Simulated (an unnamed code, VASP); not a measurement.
**CoO: VASP beside the unnamed code**

File INCAR:

```
  PREC = Accurate
  ENCUT = 700
  EDIFF = 1E-6
  ISMEAR = 0
  SIGMA = 0.05
  LREAL = F
  LASPH = T
  NELM = 200
  ALGO = Normal
  ISIF = 2
  LWAVE = F
  LCHARG = T
  LNONCOLLINEAR = T
  MAGMOM = -1.13 1.62 -2.09 -0.24 0.35 -0.45
  LORBIT = 11
  LSORBIT = T
  GGA_COMPAT = F
  LORBMOM = T
  LMAXMIX = 4
  LDAU = T
  LDAUTYPE = 2
  LDAUL = 2 -1
  LDAUU = 4 0
  LDAUJ = 0 0
  LDAUPRINT = 1
  LVHAR = T
  NBANDS = 35
```

File KPOINTS:

```
Automatic mesh
0
Gamma
  8 8 8
```

File POSCAR:

```
CoO
1.0
    0.0000000000      2.1315016600      2.1315016600
    2.1315016600      0.0000000000      2.1315016600
    2.1315016600      2.1315016600      0.0000000000
Co O
1 1
Direct
    0.0000000000      0.0000000000      0.0000000000
    0.5000000000      0.5000000000      0.5000000000
```

Input for the unnamed code:

```yaml
crystal:
  lattice:
    - [0.0, 2.13150166, 2.13150166]
    - [2.13150166, 0.0, 2.13150166]
    - [2.13150166, 2.13150166, 0.0]
  atoms:
    - { symbol: Co, position: [0.0, 0.0, 0.0], spin: 2.0, spin_axis: [1.0, 0.0, 0.0] }
    - { symbol: O, position: [0.5, 0.5, 0.5] }
basis:
  ecutwfc: 420
  ecutrho_ratio: 4
kpoints:
  mp_grid: { grid: [8, 8, 8] }
hamiltonian:
  xc: lda
  hubbard:
    sites:
      - { site: 0, l: d, u_eff: 4.0, starting_ns: [{ occupation_matrix: s0 }] }
    occupation_matrices:
      s0:
        spinor_matrix:
          - [[0.75145, 0.0], [-0.10153, -0.10709], [0.03432, 0.05446], [0.02316, 0.10069], [-0.13858, 0.01581], [0.21855, 0.0], [0.10153, 0.10709], [-0.03432, -0.05446], [-0.02316, -0.10069], [0.13858, -0.01581]]
          - [[-0.10153, 0.10709], [0.82393, 0.0], [0.10189, 0.0857], [-0.00622, 0.04725], [0.02008, 0.07661], [0.10153, -0.10709], [0.14607, 0.0], [-0.10189, -0.0857], [0.00622, -0.04725], [-0.02008, -0.07661]]
          - [[0.03432, -0.05446], [0.10189, -0.0857], [0.74697, 0.0], [0.03625, -0.13543], [-0.08236, 0.08881], [-0.03432, 0.05446], [-0.10189, 0.0857], [0.22303, 0.0], [-0.03625, 0.13543], [0.08236, -0.08881]]
          - [[0.02316, -0.10069], [-0.00622, -0.04725], [0.03625, 0.13543], [0.82342, 0.0], [0.11662, -0.04402], [-0.02316, 0.10069], [0.00622, 0.04725], [-0.03625, -0.13543], [0.14658, 0.0], [-0.11662, 0.04402]]
          - [[-0.13858, -0.01581], [0.02008, -0.07661], [-0.08236, -0.08881], [0.11662, 0.04402], [0.75422, 0.0], [0.13858, 0.01581], [-0.02008, 0.07661], [0.08236, 0.08881], [-0.11662, -0.04402], [0.21578, 0.0]]
          - [[0.21855, 0.0], [0.10153, 0.10709], [-0.03432, -0.05446], [-0.02316, -0.10069], [0.13858, -0.01581], [0.75145, 0.0], [-0.10153, -0.10709], [0.03432, 0.05446], [0.02316, 0.10069], [-0.13858, 0.01581]]
          - [[0.10153, -0.10709], [0.14607, 0.0], [-0.10189, -0.0857], [0.00622, -0.04725], [-0.02008, -0.07661], [-0.10153, 0.10709], [0.82393, 0.0], [0.10189, 0.0857], [-0.00622, 0.04725], [0.02008, 0.07661]]
          - [[-0.03432, 0.05446], [-0.10189, 0.0857], [0.22303, 0.0], [-0.03625, 0.13543], [0.08236, -0.08881], [0.03432, -0.05446], [0.10189, -0.0857], [0.74697, 0.0], [0.03625, -0.13543], [-0.08236, 0.08881]]
          - [[-0.02316, 0.10069], [0.00622, 0.04725], [-0.03625, -0.13543], [0.14658, 0.0], [-0.11662, 0.04402], [0.02316, -0.10069], [-0.00622, -0.04725], [0.03625, 0.13543], [0.82342, 0.0], [0.11662, -0.04402]]
          - [[0.13858, 0.01581], [-0.02008, 0.07661], [0.08236, 0.08881], [-0.11662, -0.04402], [0.21578, 0.0], [-0.13858, -0.01581], [0.02008, -0.07661], [-0.08236, -0.08881], [0.11662, 0.04402], [0.75422, 0.0]]
    ns_hold: { iters: 5 }
scf:
  occupations: { method: gaussian, width: 0.05 }
  lower_state_search: "off"
  max_iter: 150
output:
  forces: true
  stress: true
  eigenvalues: true
  populations: true
  hubbard: { sites: [{ site: 0, l: d }] }
magnetization:
  noncollinear: true
  spin_orbit: true
```

Alike in both runs: task single point; functional LDA; k mesh 8 × 8 × 8; occupations gaussian, width 0.05 eV; non-collinear spin, spin-orbit coupling; Hubbard terms Co d U = 4.0 eV.

|  | VASP | unnamed code |
| --- | --- | --- |
| version | VASP 6.6.1 | unnamed code |
| potentials or method | VASP PAW LDA potentials, release 64 (Co_sv, O) | plane waves, PAW |
| plane-wave cutoff (eV) | 700 | 420 |
| valence electrons in the cell | 23 | 23 |

|  | VASP | unnamed code | unnamed code less VASP |
| --- | --- | --- | --- |
| pressure (GPa) | -11.7 | -8.5 | +3.18 |
| traceless stress, the component that is largest in VASP (GPa) | 0.21 | 0.26 | +0.041 |
| net moment per atom (μB) | 1.50 | 1.50 | -0.002 |

LDA's correlation is that of Perdew and Zunger in VASP and of Perdew and Wang (1992) in the unnamed code. The programs project onto different local orbitals, so the same U acts differently, and such runs can settle in different states. The unnamed code's warnings: specified occupation not kept, stress scf threshold loose, symmetry narrowed by occupation matrices.

Time and hardware:

- unnamed code: 5.2 min of wall time on 2 threads of an Arm Neoverse N1, started by `dft run input.yaml --threads 2 --pin off --max-ram 3072MiB --backend cpu --events-out ev --progress --plain --runs-dir out`.

Each run was timed once on a host shared with other jobs, which can slow it. A time includes anything else that the run computed. The unnamed code was a development build. These times show the scale of the cost.
